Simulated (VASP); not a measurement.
LiCl:

```
CELL_PARAMETERS angstrom
8.33948 0.00000 0.00000
0.00000 8.33948 0.00000
0.00000 0.00000 5.18696
ATOMIC_POSITIONS crystal
Li 0.64247 0.64212 0.00000
Li 0.85788 0.85753 0.50000
Li 0.35753 0.35788 0.00000
Li 0.14212 0.14247 0.50000
Li 0.64212 0.35753 0.50000
Li 0.85753 0.14212 0.00000
Li 0.35788 0.64247 0.50000
Li 0.14247 0.85788 0.00000
Cl 0.15171 0.84867 0.50000
Cl 0.34867 0.65171 0.00000
Cl 0.84829 0.15133 0.50000
Cl 0.65133 0.34829 0.00000
Cl 0.15133 0.15171 0.00000
Cl 0.34829 0.34867 0.50000
Cl 0.84867 0.84829 0.00000
Cl 0.65171 0.65133 0.50000
```

Base run:

| Property | Result |
| --- | --- |
| Program | VASP 6.6.1 |
| Functional | LDA |
| Potentials or basis | VASP PAW LDA potentials, release 64 (Li_sv, Cl) |
| Cutoff | 520 eV |
| k mesh | 4 × 4 × 6 |
| Occupations | gaussian, width 0.02 eV |
| Spin | no spin polarisation |

Its results: band gap on the k mesh 5.12 eV.

**Question.** The run is repeated on the same cell with these changes: functional from LDA to PBE; potentials or basis from VASP PAW LDA potentials, release 64 (Li_sv, Cl) to VASP PAW PBE potentials, release 64 (Li_sv, Cl). What comes out?

**Answer.** Band gap on the k mesh 5.43 eV.

A k mesh can miss the band edges.

Wall times with 16 atoms in the input: PBE single point, 3.4 min; LDA single point, 3.8 min. They ran on one MPI rank of Intel Xeon 6975P-C (Granite Rapids). Launch command: `mpirun -np 1 vasp_std > vasp.out`. This isn't a like-for-like benchmark. The hosts were shared with other jobs, which can slow a run.
